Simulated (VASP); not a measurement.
# SrSmBr4: single point with PBE

SrSmBr4:

```
Sr Sm Br
1.0
     4.62309    0.00000    0.00000
     0.00000    4.62309    0.00000
     0.00000    0.00000    7.79963
Sr Sm Br
1 1 4
Direct
  0.50000 0.50000 0.50000
  0.00000 0.00000 0.00000
  0.00000 0.00000 0.60133
  0.50000 0.50000 0.10247
  0.50000 0.50000 0.89753
  0.00000 0.00000 0.39867
```

The cell was generated, and may not be a known phase.

* Program: VASP 6.6.1
* Task: single point
* Functional: PBE
* Potentials or basis: VASP PAW PBE potentials, release 64 (Sr_sv, Sm, Br)
* Cutoff: 690 eV
* k mesh: 4 × 4 × 2
* Occupations: gaussian, width 0.1 eV
* Spin: no spin polarisation
* Dipole correction: no
* Second try: not_converged
* Further INCAR settings: ALGO = All; EDIFF = 1e-06; NBANDS = 36

The pressure is 68.1 GPa and the largest force is 64.943 eV/Å. The band gap on the k mesh is zero (bands 27 and 28 overlap by 0.16 eV).

Forces in eV/Å, atoms in the order of the input:
```
Sr    0.000   0.000   0.000
Sm    0.000   0.000   0.000
Br    0.000   0.000  64.943
Br    0.000   0.000  59.230
Br    0.000   0.000 -59.230
Br    0.000   0.000 -64.943
```

Stress tensor (GPa, compression positive):
```
  3.15   0.00   0.00
  0.00   3.15   0.00
  0.00   0.00 197.95
```

Levels at points of the mesh, in eV from the Fermi level:
```
           k point  band 24  band 25  band 26  band 27  band 28  band 29  band 30  band 31  band 32  band 33
(0.00, 0.00, 0.00)    -1.56    -1.40    -0.59    -0.08    -0.08    -0.07     0.12     0.12     0.19     0.23
(0.50, 0.00, 0.00)    -0.10    -0.09     0.00     0.08     0.23     0.27     0.33     0.60     1.19     1.31
(0.50, 0.50, 0.00)    -0.14     0.01     0.04     0.04     0.21     0.25     0.64     0.75     0.81     1.01
(0.00, 0.00, 0.50)    -1.62    -1.27    -1.05    -0.04    -0.04    -0.03     0.13     0.13     0.23     0.22
(0.50, 0.00, 0.50)    -0.15    -0.09    -0.08    -0.07     0.00     0.10     0.31     0.34     0.68     0.77
(0.50, 0.50, 0.50)    -0.12    -0.05    -0.05     0.01     0.04     0.04     0.24     0.25     0.75     1.12
```

It took 10 min on 4 MPI ranks on Intel(R) Xeon(R) Platinum 8259CL CPU @ 2.50GHz (Skylake/Cascade Lake) (shared host), peak memory 0.48 GiB a rank.

Caveat: the k points lie up to 0.40 Å⁻¹ apart; atoms lie so close that the PAW spheres overlap strongly, which falsifies energies and pressures; spin-orbit coupling is left out, which moves the levels of the heavy elements; the run has no spin polarisation; semilocal functionals describe open f shells poorly, which spoils levels, moments and volumes; forces of over 1 eV/Å act on the atoms, so gaps and moduli don't describe the material at rest. Spin polarisation is off, so any magnetic state and its effect on volume and gap are missing.
